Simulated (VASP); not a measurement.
# MoSeS (v_r1.b) in VASP: single point with PBEsol+D3(BJ)

Aim: the single point of MoSeS (v_r1.b) with PBEsol+D3(BJ).

Everything below comes from runs of VASP 6.6.1. Logs are shortened: lines on timing, memory, paths and dates and some standing lists are left out, and cuts for length are marked.

### Step 1. The cell of the first run

The cell holds a slab with vacuum, 3 atoms: a = 3.150 Å, b = 3.150 Å, c = 24.540 Å, α = 90.00°, β = 90.00°, γ = 120.00°.

### Step 2. Single point, PBEsol+D3(BJ)

INCAR reads:

```
SYSTEM = MoSeS
PREC = Accurate
ENCUT = 400
EDIFF = 1E-6
ISMEAR = 0
SIGMA = 0.04
LREAL = .False.
LASPH = .True.
NELM = 120
ALGO = Normal
ISIF = 2
LWAVE = .False.
LCHARG = .False.
LDIPOL = .True.
IDIPOL = 3
DIPOL = 0.5 0.5 0.618
GGA = PS
IVDW = 12
NBANDS = 20
GGA_COMPAT = .False.
NELMDL = -8
```

KPOINTS reads:

```
regular mesh
0
Gamma
  12 12 1
  0 0 0
```

POSCAR reads:

```
MoSeS
1.0
    3.1497301957      0.0000000000      0.0000000000
   -1.5748650979      2.7277463646      0.0000000000
    0.0000000000      0.0000000000     24.5400000000
S Mo Se
1 1 1
Direct
    0.3333333333      0.6666666667      0.5528701208
    0.0000000000      0.0000000000      0.6154159040
    0.3333333333      0.6666666667      0.6852491200
```

Potentials or basis: VASP PAW PBE potentials, release 64 (S, Mo_sv, Se).

Started as:

```
> cat potpaw_PBE.64/S/POTCAR potpaw_PBE.64/Mo_sv/POTCAR potpaw_PBE.64/Se/POTCAR > POTCAR
> mpirun -np 1 vasp_std > vasp.out
```

OUTCAR:

```text
SYSTEM = MoSeS
   PREC = Accurate
   ENCUT = 400
   EDIFF = 1E-6
   ISMEAR = 0
   LREAL = .False.
   LASPH = .True.
   NELM = 120
   ISIF = 2
   GGA = PS
   IVDW = 12
   NELMDL = -8
 IVDW          = 12

 ion  position               nearest neighbor table
   1  0.333  0.667  0.553-   2 2.38   2 2.38   2 2.38
   2  0.000  0.000  0.615-   1 2.38   1 2.38   1 2.38   3 2.50   3 2.50   3 2.50
   3  0.333  0.667  0.685-   2 2.50   2 2.50   2 2.50

  LATTYP: Found a hexagonal cell.
 ALAT       =     3.1497301957
 C/A-ratio  =     7.7911435187

  Lattice vectors:

 A1 = (   3.1497301957,   0.0000000000,   0.0000000000)
 A2 = (  -1.5748650979,   2.7277463646,   0.0000000000)
 A3 = (   0.0000000000,   0.0000000000,  24.5400000000)

Analysis of symmetry for initial positions (statically):
=====================================================================
 Subroutine PRICEL returns:
 Original cell was already a primitive cell.

 Routine SETGRP: Setting up the symmetry group for a
 hexagonal supercell.

 Subroutine GETGRP returns: Found  6 space group operations
 (whereof  6 operations were pure point group operations)
 out of a pool of 24 trial point group operations.

The static configuration has the point symmetry C_3v.

Analysis of symmetry for dynamics (positions and initial velocities):
=====================================================================
 Subroutine PRICEL returns:
 Original cell was already a primitive cell.

 Routine SETGRP: Setting up the symmetry group for a
 hexagonal supercell.

 Subroutine GETGRP returns: Found  6 space group operations
 (whereof  6 operations were pure point group operations)
 out of a pool of 24 trial point group operations.

The dynamic configuration has the point symmetry C_3v.

 Subroutine INISYM returns: Found  6 space group operations
 (whereof  6 operations are pure point group operations),
 and found     1 'primitive' translations

----------------------------------------------------------------------------------------

                                     Primitive cell

  volume of cell :     210.8395

  direct lattice vectors                    reciprocal lattice vectors
     3.149730196  0.000000000  0.000000000     0.317487511  0.183301500  0.000000000
    -1.574865098  2.727746365  0.000000000     0.000000000  0.366603000  0.000000000
     0.000000000  0.000000000 24.540000000     0.000000000  0.000000000  0.040749796

  length of vectors
     3.149730196  3.149730196 24.540000000     0.366603000  0.366603000  0.040749796

  position of ions in fractional coordinates (direct lattice)
     0.333333333  0.666666667  0.552870121
     0.000000000  0.000000000  0.615415904
     0.333333333  0.666666667  0.685249120

  ion indices of the primitive-cell ions
   primitive index   ion index
                 1           1
                 2           2
                 3           3

----------------------------------------------------------------------------------------

 KPOINTS: regular mesh

Automatic generation of k-mesh.
 Grid dimensions read from file:
 generate k-points for:   12   12    1

 Generating k-lattice:

  Cartesian coordinates                     Fractional coordinates (reciprocal lattice)
     0.026457293  0.015275125  0.000000000     0.083333333  0.000000000  0.000000000
     0.000000000  0.030550250  0.000000000     0.000000000  0.083333333  0.000000000
     0.000000000  0.000000000  0.040749796     0.000000000  0.000000000  1.000000000

  Length of vectors
     0.030550250  0.030550250  0.040749796

  Shift w.r.t. Gamma in fractional coordinates (k-lattice)
     0.000000000  0.000000000  0.000000000

 Subroutine IBZKPT returns following result:
 ===========================================

 Found     19 irreducible k-points:

 Following reciprocal coordinates:
            Coordinates               Weight
  0.000000  0.000000  0.000000      1.000000
  0.083333  0.000000  0.000000      6.000000
  0.166667  0.000000  0.000000      6.000000
  0.250000  0.000000  0.000000      6.000000
  0.333333  0.000000  0.000000      6.000000
  0.416667  0.000000  0.000000      6.000000
[... 11 lines left out ...]
  0.333333  0.250000  0.000000     12.000000
  0.333333  0.333333  0.000000      2.000000
   k-points           NKPTS =     19   k-points in BZ     NKDIM =     19   number of bands    NBANDS=     20
   number of dos      NEDOS =    301   number of ions     NIONS =      3
   total plane-waves  NPLWV =  92160
   dimension x,y,z NGX =    24 NGY =   24 NGZ =  160
   dimension x,y,z NGXF=    48 NGYF=   48 NGZF=  320
   ions per type =               1   1   1
   NGX,Y,Z   is equivalent  to a cutoff of  12.67, 12.67, 10.84 a.u.
   NGXF,Y,Z  is equivalent  to a cutoff of  25.33, 25.33, 21.68 a.u.
 SYSTEM =  MoSeS
   PREC   = accura    normal or accurate (medium, high low for compatibility)
   ISTART =      0    job   : 0-new  1-cont  2-samecut
   ICHARG =      2    charge: 1-file 2-atom 10-const
   ISPIN  =      1    spin polarized calculation?
   LNONCOLLINEAR =      F non collinear calculations
   LSORBIT =      F    spin-orbit coupling
   LASPH  =      T    aspherical Exc in radial PAW
   ENCUT  =  400.0 eV  29.40 Ry    5.42 a.u.   5.14  5.14 40.02*2*pi/ulx,y,z
   NELM   =    120;   NELMIN=  2; NELMDL= -8     # of ELM steps
   EDIFF  = 0.1E-05   stopping-criterion for ELM
   LREAL  =      F    real-space projection
   EDIFFG = 0.1E-04   stopping-criterion for IOM
   NSW    =      0    number of steps for IOM
   IBRION =     -1    ionic relax: 0-MD 1-quasi-New 2-CG
   NFREE  =      0    steps in history (QN), initial steepest desc. (CG)
   ISIF   =      2    stress and relaxation
   ISYM   =      2    0-nonsym 1-usesym 2-fastsym
   POTIM  = 0.5000    time-step for ionic-motion
   TEBEG  =    0.0;   TEEND  =   0.0 temperature during run
   PSTRESS=    0.0 pullay stress
   NELECT =      26.0000    total number of electrons
   NUPDOWN=      -1.0000    fix difference up-down
   EMIN   =  10.00;   EMAX   =-10.00  energy-range for DOS
   EFERMI =   0.00;   METHOD = LEGACY
   ISMEAR =     0;   SIGMA  =   0.04  broadening in eV -4-tet -1-fermi 0-gaus
   EFERMI_NEDOS =   21; number of points for ismear=-14 and -15
   IALGO  =     38    algorithm
   IMIX   =      4    mixing-type and parameters
     AMIX     =   0.40;   BMIX     =  1.00
     AMIX_MAG =   1.60;   BMIX_MAG =  1.00
  volume/ion in A,a.u.               =      70.28       474.27
  Fermi-wavevector in a.u.,A,eV,Ry     =   0.814858  1.539859  9.034183  0.663994
  Thomas-Fermi vector in A             =   1.924841
   LORBIT       =      0    0 simple, 1 ext, 2 COOP (PROOUT), +10 PAW based schemes
   GGA     = PS    functional components
   LHFCALC =     F    Hartree Fock is set to
   AEXX    =    0.0000 exact exchange contribution
   IVDW    =    12    specifies the selected vdW correction
   LEPSILON=     F    determine dielectric tensor
   LRPA    =     F    only Hartree local field effects (RPA)
 non-spin polarized calculation
 Gauss-broadening in eV      SIGMA  =   0.04
  energy-cutoff  :      400.00
  volume of cell :      210.84
 maximum number of plane-waves:      3855
 NGX is ok and might be reduce to    24
   NGX = 11   NGY = 11   NGZ = 81

 dipolmoment           0.000000      0.000000      0.000017 electrons x Angstroem

 number of electron      26.0000001 magnetization

 dipolmoment           0.000000      0.000000     -0.034166 electrons x Angstroem

 Free energy of the ion-electron system (eV)
  ---------------------------------------------------
  ext. energy  EPLUGINS =         0.00000000
  ---------------------------------------------------
  free energy    TOTEN  =       -22.45236443 eV

  energy without entropy =      -22.45236443  energy(sigma->0) =      -22.45236443

 E-fermi :  -2.1980     XC(G=0):  -3.2921

 val. band max:       -2.3928193839   @ k =   0.3333   0.3333   0.0000
 cond. band min:      -0.7066580005   @ k =   0.1667   0.1667   0.0000
 fundamental gap:      1.6861613834
 Fermi energy:        -2.1980384123

 k-point     1 :       0.0000    0.0000    0.0000
  band No.  band energies     occupation
      1     -63.0038      2.00000
      2     -37.2625      2.00000
      3     -36.9531      2.00000
      4     -36.9531      2.00000
      5     -16.9531      2.00000
      6     -15.5712      2.00000
[... 12 lines left out ...]
     19       3.2250      0.00000
     20       3.2423      0.00000

 k-point     2 :       0.0833    0.0000    0.0000
  band No.  band energies     occupation
      1     -63.0009      2.00000
      2     -37.2567      2.00000
      3     -36.9819      2.00000
      4     -36.9596      2.00000
      5     -16.8414      2.00000
      6     -15.5144      2.00000
[... 12 lines left out ...]
     19       3.3667      0.00000
     20       3.4149      0.00000

 k-point     3 :       0.1667    0.0000    0.0000
  band No.  band energies     occupation
      1     -62.9929      2.00000
      2     -37.2405      2.00000
      3     -37.0605      2.00000
      4     -36.9773      2.00000
      5     -16.5209      2.00000
      6     -15.3521      2.00000
[... 12 lines left out ...]
     19       3.7825      0.00000
     20       3.8339      0.00000

 k-point     4 :       0.2500    0.0000    0.0000
  band No.  band energies     occupation
      1     -62.9819      2.00000
      2     -37.2185      2.00000
      3     -37.1663      2.00000
      4     -37.0017      2.00000
      5     -16.0376      2.00000
      6     -15.1112      2.00000
[... 314 lines left out ...]
 k-point    18 :       0.3333    0.2500    0.0000
  band No.  band energies     occupation
      1     -62.9558      2.00000
      2     -37.3006      2.00000
      3     -37.1722      2.00000
      4     -37.1659      2.00000
      5     -14.5962      2.00000
      6     -14.3478      2.00000
[... 12 lines left out ...]
     19       5.6451      0.00000
     20       6.7117      0.00000

 k-point    19 :       0.3333    0.3333    0.0000
  band No.  band energies     occupation
      1     -62.9543      2.00000
      2     -37.2686      2.00000
      3     -37.2218      2.00000
      4     -37.1629      2.00000
      5     -14.5083      2.00000
      6     -14.2825      2.00000
[... 12 lines left out ...]
     19       4.7819      0.00000
     20       7.0826      0.00000

------------------------ aborting loop because EDIFF is reached ----------------------------------------

 vacuum level on the upper side and lower side of the slab       (xc-potential included)        -0.359         0.343

 Edisp (eV)   -0.82436

 E8    (eV) :    -0.5521

  FORCE on cell =-STRESS in cart. coord.  units (eV):
  Direction    XX          YY          ZZ          XY          YZ          ZX
  --------------------------------------------------------------------------------------
  -------------------------------------------------------------------------------------
  Total       0.76716     0.76716     0.15693    -0.00000    -0.00000    -0.00000
  in kB       5.82970     5.82970     1.19250    -0.00000    -0.00000    -0.00000
  external pressure =        4.28 kB  Pullay stress =        0.00 kB

 VOLUME and BASIS-vectors are now :
 -----------------------------------------------------------------------------
  energy-cutoff  :      400.00
  volume of cell :      210.84
      direct lattice vectors                 reciprocal lattice vectors
     3.149730196  0.000000000  0.000000000     0.317487511  0.183301500  0.000000000
    -1.574865098  2.727746365  0.000000000     0.000000000  0.366603000  0.000000000
     0.000000000  0.000000000 24.540000000     0.000000000  0.000000000  0.040749796

 POSITION                                       TOTAL-FORCE (eV/Angst)
 -----------------------------------------------------------------------------------
     -0.00000      1.81850     13.56743         0.000000      0.000000     -0.103045
      0.00000      0.00000     15.10231         0.000000     -0.000000      0.034381
     -0.00000      1.81850     16.81601        -0.000000      0.000000      0.068663
 -----------------------------------------------------------------------------------
    total drift:                                0.000000     -0.000000      0.000142

  FREE ENERGIE OF THE ION-ELECTRON SYSTEM (eV)
  ---------------------------------------------------
  free  energy   TOTEN  =       -23.2767258976 eV

  energy  without entropy=      -23.2767258976  energy(sigma->0) =      -23.27672590

 vacuum level on the upper side and lower side of the slab         2.849         3.569
```

Wall time 3.8 min (1 thread of Intel Xeon 8259CL, shared host); peak memory 0.3 GiB.

What came out:

```yaml
Free_energy: -23.2767 eV
Largest_force: 0.103 eV/Å
Band_gap_on_the_k_mesh: 1.69 eV, indirect (least direct gap 1.90 eV)
Dispersion_energy_per_atom: -0.275 eV
```

Forces in eV/Å, atoms in the order of the input:
```
S    0.000  0.000 -0.103
Mo   0.000  0.000  0.034
Se   0.000  0.000  0.069
```

Levels at points of the mesh, in eV from the valence-band top:
```
           k point  band 11  band 12  band 13  band 14  band 15  band 16
(0.00, 0.00, 0.00)    -1.04    -1.04    -0.26     3.09     3.09     3.47
(0.50, 0.00, 0.00)    -2.08    -0.69    -0.52     2.43     2.76     3.85
```

Caveat: the PAW data sets were made with another functional, which shifts forces and pressure a little.
